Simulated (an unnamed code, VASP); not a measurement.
**AlGaN2 in VASP and in the unnamed code**

```
Al Ga N
1.0
     2.99068    0.00000    0.00000
     0.00000    2.99068    0.00000
     0.00000    0.00000    4.56763
Al Ga N
1 1 2
Direct
  0.50000 0.50000 0.50000
  0.00000 0.00000 0.00000
  0.50000 0.00000 0.74101
  0.00000 0.50000 0.25899
```

Alike in both runs: task single point; functional LDA; k mesh 8 × 8 × 6; occupations gaussian, width 0.02 eV; no spin polarisation.

|  | VASP | unnamed code |
| --- | --- | --- |
| version | VASP 6.6.1 | unnamed code |
| potentials or method | VASP PAW LDA potentials, release 64 (Al, Ga_d, N_h) | scalar-relativistic, plane waves, PAW |
| plane-wave cutoff (eV) | 1330 | 420 |
| valence electrons in the cell | 26 | 26 |

VASP gave:

```
gap on the k mesh at the Fermi level (eV)                     : 2.98
least direct gap on the mesh (eV)                             : 3.21
pressure (GPa)                                                : 9.6
traceless stress, the component that is largest in VASP (GPa) : -8.62
rms of the force components (eV/Å)                            : 0.013
```

**Question.** What did the unnamed code give for the same quantities?

**Answer.** gap on the k mesh at the Fermi level (eV): 2.99; least direct gap on the mesh (eV): 3.20; pressure (GPa): 8.7; traceless stress, the component that is largest in VASP (GPa): -8.70; rms of the force components (eV/Å): 0.000.

LDA's correlation is that of Perdew and Zunger in VASP and of Perdew and Wang (1992) in the unnamed code. Atom by atom the forces differ by 0.013 eV/Å (rms over components).

Run times:

- unnamed code: 11 s of wall time on 1 thread of an Arm Neoverse V1, started by `dft run input.yaml --threads 1 --pin off --max-ram 2560MiB --backend cpu --events-out ev --progress --plain --runs-dir out`.

Each run was timed once on a shared host, so it is rough. A time includes anything else that the run computed. The unnamed code was a development build.
